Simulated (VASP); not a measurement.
# Br (Cmce) in VASP: single point with r2SCAN

Aim: the single point of Br with r2SCAN.

All numbers are computed with VASP 6.6.1; they aren't measurements. Logs are shortened: lines on timing, memory, paths and dates and some standing lists are left out, and cuts for length are marked.

## Step 1: The cell of the first run

The structure is orthorhombic, space group Cmce (No. 64). Conventional cell: a = 6.611 Å, b = 4.440 Å, c = 8.643 Å, α = 90.00°, β = 90.00°, γ = 90.00°. Within 3.0 Å of Br (site symmetry m) lie 1 Br at 2.25 Å.

## Step 2: Single point, r2SCAN

POSCAR reads:

```
Br
1.0
   -3.3055660000      0.0000000000      2.2202300000
    0.0000000000     -8.6430400000      0.0000000000
    3.3055660000      0.0000000000      2.2202300000
Br
4
Direct
    0.1350000000      0.8900000000      0.1350000000
    0.6350000000      0.6100000000      0.6350000000
    0.8650000000      0.1100000000      0.8650000000
    0.3650000000      0.3900000000      0.3650000000
```

INCAR.step1 reads:

```
SYSTEM = Br
  ALGO = Normal
  EDIFF = 1E-5
  ENCUT = 550
  GGA = PE
  GGA_COMPAT = .False.
  ISMEAR = -1
  LASPH = .True.
  LCHARG = .False.
  LREAL = .False.
  LWAVE = .True.
  NBANDS = 22
  NELM = 120
  PREC = Accurate
  SIGMA = 0.1
```

INCAR.step2 reads:

```
SYSTEM = Br
  ALGO = Normal
  EDIFF = 1E-6
  ENCUT = 550
  GGA_COMPAT = .False.
  ISIF = 2
  ISMEAR = -1
  ISTART = 1
  LASPH = .True.
  LCHARG = .False.
  LMIXTAU = .True.
  LREAL = .False.
  LWAVE = .False.
  METAGGA = R2SCAN
  NBANDS = 22
  NELM = 120
  PREC = Accurate
  SIGMA = 0.1
```

KPOINTS reads:

```
k-points
0
Gamma
  7 3 7
  0 0 0
```

Potentials or basis: VASP PAW PBE potentials, release 64 (Br).

On the command line:

```bash
$ cat potpaw_PBE.64/Br/POTCAR > POTCAR
$ cp INCAR.step1 INCAR
$ mpirun -np 1 vasp_std > vasp.out
$ cp INCAR.step2 INCAR
$ mpirun -np 1 vasp_std > vasp.out
```

OUTCAR:

```text
SYSTEM = Br
   EDIFF = 1E-6
   ENCUT = 550
   ISIF = 2
   ISMEAR = -1
   ISTART = 1
   LASPH = .True.
   LREAL = .False.
   METAGGA = R2SCAN
   NELM = 120
   PREC = Accurate

 ion  position               nearest neighbor table
   1  0.135  0.890  0.135-   3 2.25
   2  0.635  0.610  0.635-   4 2.25
   3  0.865  0.110  0.865-   1 2.25
   4  0.365  0.390  0.365-   2 2.25

  LATTYP: Found a base centered orthorhombic cell.
 ALAT       =     4.4404600000
 B/A-ratio  =     1.4888394446
 C/A-ratio  =     1.9464289736

  Lattice vectors:

 A1 = (   3.3055660000,   0.0000000000,   2.2202300000)
 A2 = (  -3.3055660000,   0.0000000000,   2.2202300000)
 A3 = (   0.0000000000,  -8.6430400000,   0.0000000000)

Analysis of symmetry for initial positions (statically):
=====================================================================
 Subroutine PRICEL returns:
 Original cell was already a primitive cell.

 Routine SETGRP: Setting up the symmetry group for a
 base centered orthorhombic supercell.

 Subroutine GETGRP returns: Found  8 space group operations
 (whereof  4 operations were pure point group operations)
 out of a pool of  8 trial point group operations.

The static configuration has the point symmetry C_2h.
 The point group associated with its full space group is D_2h.

Analysis of symmetry for dynamics (positions and initial velocities):
=====================================================================
 Subroutine PRICEL returns:
 Original cell was already a primitive cell.

 Routine SETGRP: Setting up the symmetry group for a
 base centered orthorhombic supercell.

 Subroutine GETGRP returns: Found  8 space group operations
 (whereof  4 operations were pure point group operations)
 out of a pool of  8 trial point group operations.

The dynamic configuration has the point symmetry C_2h.
 The point group associated with its full space group is D_2h.

 Subroutine INISYM returns: Found  8 space group operations
 (whereof  4 operations are pure point group operations),
 and found     1 'primitive' translations

----------------------------------------------------------------------------------------

                                     Primitive cell

  volume of cell :     126.8646

  direct lattice vectors                    reciprocal lattice vectors
[... 80 lines left out ...]
   NGXF,Y,Z  is equivalent  to a cutoff of  25.05, 26.93, 25.05 a.u.
 SYSTEM =  Br
   PREC   = accura    normal or accurate (medium, high low for compatibility)
   ISTART =      1    job   : 0-new  1-cont  2-samecut
   ICHARG =      0    charge: 1-file 2-atom 10-const
   ISPIN  =      1    spin polarized calculation?
   LNONCOLLINEAR =      F non collinear calculations
   LSORBIT =      F    spin-orbit coupling
   LASPH  =      T    aspherical Exc in radial PAW
   ENCUT  =  550.0 eV  40.42 Ry    6.36 a.u.   7.61 16.53  7.61*2*pi/ulx,y,z
   NELM   =    120;   NELMIN=  2; NELMDL=  0     # of ELM steps
   EDIFF  = 0.1E-05   stopping-criterion for ELM
   LREAL  =      F    real-space projection
[... 7 lines left out ...]
   TEBEG  =    0.0;   TEEND  =   0.0 temperature during run
   PSTRESS=    0.0 pullay stress
   NELECT =      28.0000    total number of electrons
   NUPDOWN=      -1.0000    fix difference up-down
   EMIN   =  10.00;   EMAX   =-10.00  energy-range for DOS
   EFERMI =   0.00;   METHOD = LEGACY
   ISMEAR =    -1;   SIGMA  =   0.10  broadening in eV -4-tet -1-fermi 0-gaus
   EFERMI_NEDOS =   21; number of points for ismear=-14 and -15
   IALGO  =     38    algorithm
   IMIX   =      4    mixing-type and parameters
     AMIX     =   0.40;   BMIX     =  1.00
     AMIX_MAG =   1.60;   BMIX_MAG =  1.00
  volume/ion in A,a.u.               =      31.72       214.03
  Fermi-wavevector in a.u.,A,eV,Ry     =   0.989344  1.869589 13.317408  0.978802
  Thomas-Fermi vector in A             =   2.120936
   LORBIT       =      0    0 simple, 1 ext, 2 COOP (PROOUT), +10 PAW based schemes
   METAGGA = R2SCAN    functional components
   LHFCALC =     F    Hartree Fock is set to
   AEXX    =    0.0000 exact exchange contribution
   IVDW    =     0    specifies the selected vdW correction
   LEPSILON=     F    determine dielectric tensor
   LRPA    =     F    only Hartree local field effects (RPA)
 non-spin polarized calculation
  energy-cutoff  :      550.00
  volume of cell :      126.86
 maximum number of plane-waves:      3749
   NGX = 15   NGY = 33   NGZ = 15

 number of electron      28.0000003 magnetization

 Free energy of the ion-electron system (eV)
  ---------------------------------------------------
  ext. energy  EPLUGINS =         0.00000000
  ---------------------------------------------------
  free energy    TOTEN  =       -52.89503178 eV

  energy without entropy =      -52.89501591  energy(sigma->0) =      -52.89502385

 E-fermi :   1.0131     XC(G=0):  -8.5944

 val. band max:       -0.1906781339   @ k =   0.4286   0.3333  -0.0000
 cond. band min:       2.1048766248   @ k =   0.0000   0.0000   0.0000
 fundamental gap:      2.2955547586
 Fermi energy:         1.0130511917

 k-point     1 :       0.0000    0.0000    0.0000
  band No.  band energies     occupation
      1     -17.0548      2.00000
      2     -16.6835      2.00000
      3     -13.8425      2.00000
      4     -12.9763      2.00000
      5      -5.5668      2.00000
      6      -4.2695      2.00000
[... 589 lines left out ...]
     21       9.7036      0.00000
     22       9.7594      0.00000

 [... further k-points ...]

------------------------ aborting loop because EDIFF is reached ----------------------------------------

  FORCE on cell =-STRESS in cart. coord.  units (eV):
  Direction    XX          YY          ZZ          XY          YZ          ZX
  --------------------------------------------------------------------------------------
  -------------------------------------------------------------------------------------
  Total        0.5828586      4.0984212      1.7199523      0.0000000      0.0000000      0.0000000
  in kB        7.3609439     51.7591166     21.7213421      0.0000000      0.0000000      0.0000000
  external PRESSURE =      26.9471342 kB  Pullay stress =       0.0000000 kB

 VOLUME and BASIS-vectors are now :
 -----------------------------------------------------------------------------
  energy-cutoff  :      550.00
  volume of cell :      126.86
      direct lattice vectors                 reciprocal lattice vectors
    -3.305566000  0.000000000  2.220230000    -0.151260026  0.000000000  0.225201893
     0.000000000 -8.643040000  0.000000000     0.000000000 -0.115700031  0.000000000
     3.305566000  0.000000000  2.220230000     0.151260026  0.000000000  0.225201893

 POSITION                                       TOTAL-FORCE (eV/Angst)
 -----------------------------------------------------------------------------------
      0.00000     -7.69231      0.59946         0.000000      1.059759      0.636354
      0.00000     -5.27225      2.81969         0.000000     -1.059759      0.636354
      0.00000     -0.95073      3.84100         0.000000     -1.059759     -0.636354
      0.00000     -3.37079      1.62077         0.000000      1.059759     -0.636354
 -----------------------------------------------------------------------------------
    total drift:                               -0.000000     -0.000000     -0.000000

  FREE ENERGIE OF THE ION-ELECTRON SYSTEM (eV)
  ---------------------------------------------------
  free  energy   TOTEN  =       -52.8950317804 eV

  energy  without entropy=      -52.8950159140  energy(sigma->0) =      -52.89502385
```

OUTCAR.step1:

```text
SYSTEM = Br
   EDIFF = 1E-5
   ENCUT = 550
   GGA = PE
   ISMEAR = -1
   LASPH = .True.
   LREAL = .False.
   NELM = 120
[... 829 lines left out ...]
      0.00000     -5.27225      2.81969         0.000000     -1.342058      0.780284
      0.00000     -0.95073      3.84100         0.000000     -1.342058     -0.780284
      0.00000     -3.37079      1.62077         0.000000      1.342058     -0.780284
 -----------------------------------------------------------------------------------
    total drift:                               -0.000000     -0.000000     -0.000000

  FREE ENERGIE OF THE ION-ELECTRON SYSTEM (eV)
  ---------------------------------------------------
  free  energy   TOTEN  =        -6.2471912130 eV

  energy  without entropy=       -6.2471278021  energy(sigma->0) =       -6.24715951
```

OSZICAR.step1:

```text
N       E                     dE             d eps       ncg     rms          rms(c)
DAV:   1     0.175486519246E+03    0.17549E+03   -0.11836E+04  1408   0.111E+03
DAV:   2     0.653440917474E+01   -0.16895E+03   -0.16376E+03  1956   0.186E+02
DAV:   3    -0.650006441849E+01   -0.13034E+02   -0.12982E+02  1784   0.587E+01
DAV:   4    -0.663079332449E+01   -0.13073E+00   -0.13068E+00  1726   0.704E+00
DAV:   5    -0.663190596707E+01   -0.11126E-02   -0.11125E-02  1844   0.648E-01    0.122E+01
DAV:   6    -0.634957595566E+01    0.28233E+00   -0.19350E-01  1678   0.233E+00    0.800E+00
DAV:   7    -0.625639340396E+01    0.93183E-01   -0.44522E-01  1630   0.348E+00    0.615E-01
DAV:   8    -0.624702550784E+01    0.93679E-02   -0.54180E-02  1540   0.125E+00    0.327E-01
DAV:   9    -0.624709385867E+01   -0.68351E-04   -0.11033E-03  1744   0.197E-01    0.757E-02
DAV:  10    -0.624718895737E+01   -0.95099E-04   -0.12537E-04  1722   0.668E-02    0.552E-02
DAV:  11    -0.624719121296E+01   -0.22556E-05   -0.27775E-05  1684   0.293E-02
   1 F= -.62471912E+01 E0= -.62471595E+01  d E =-.634109E-04
```

Run time: 4.9 min. Hardware: 1 thread of Intel Xeon (Emerald Rapids), shared host; peak memory 0.28 GiB.

What came out:

```yaml
Free_energy: -52.8950 eV
Pressure: 2.7 GPa
Largest_force: 1.236 eV/Å
Band_gap_on_the_k_mesh: 2.30 eV
```

Forces in eV/Å, atoms in the order of the input:
```
Br   0.000  1.060  0.636
Br   0.000 -1.060  0.636
Br   0.000 -1.060 -0.636
Br   0.000  1.060 -0.636
```

Caveat: the PAW data sets were made with another functional, which shifts forces and pressure a little.
